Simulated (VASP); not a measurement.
AlGaN2, 4 atoms in the cell. Symmetry: P-4m2, No. 115, tetragonal system. The conventional cell has a = 3.037 Å, b = 3.037 Å, c = 4.384 Å, α = 90.00°, β = 90.00°, γ = 90.00°. Within 2.5 Å of Al (site symmetry -4m2) lie 4 N at 1.85 Å. Within 2.5 Å of Ga (site symmetry -4m2) lie 4 N at 1.90 Å. Within 2.5 Å of N (site symmetry 2mm) lie 2 Al at 1.85 Å and 2 Ga at 1.90 Å.  This cell differs from its parent crystal: strain -0.025 along x and y, +0.000 along z.

```yaml
Program: VASP 6.6.1
Task: single point
Functional: LDA
Potentials_or_basis: VASP PAW LDA potentials, release 64 (Al, Ga_d, N_h)
Cutoff: 1330 eV
k_mesh: 8 × 8 × 6
Occupations: gaussian, width 0.05 eV
Spin: no spin polarisation
Dipole_correction: no
Further_INCAR_settings: ALGO = Normal; EDIFF = 1e-06; NBANDS = 21
```

Potentials or basis: VASP PAW LDA potentials, release 64 (Al, Ga_d, N_h).

Command:

```sh
$ cat potpaw_LDA.64/Al/POTCAR potpaw_LDA.64/Ga_d/POTCAR potpaw_LDA.64/N_h/POTCAR > POTCAR
$ mpirun -np 1 vasp_std > vasp.out
```

Hardware: 1 thread of Intel(R) Xeon(R) Platinum 8488C (Sapphire Rapids) (shared host).

**Question.** How long does it take, and how much memory?

**Answer.** It took 100 s on 1 thread of Intel(R) Xeon(R) Platinum 8488C (Sapphire Rapids) (shared host), peak memory 0.36 GiB. Counts: scf iterations 13, k points 60.
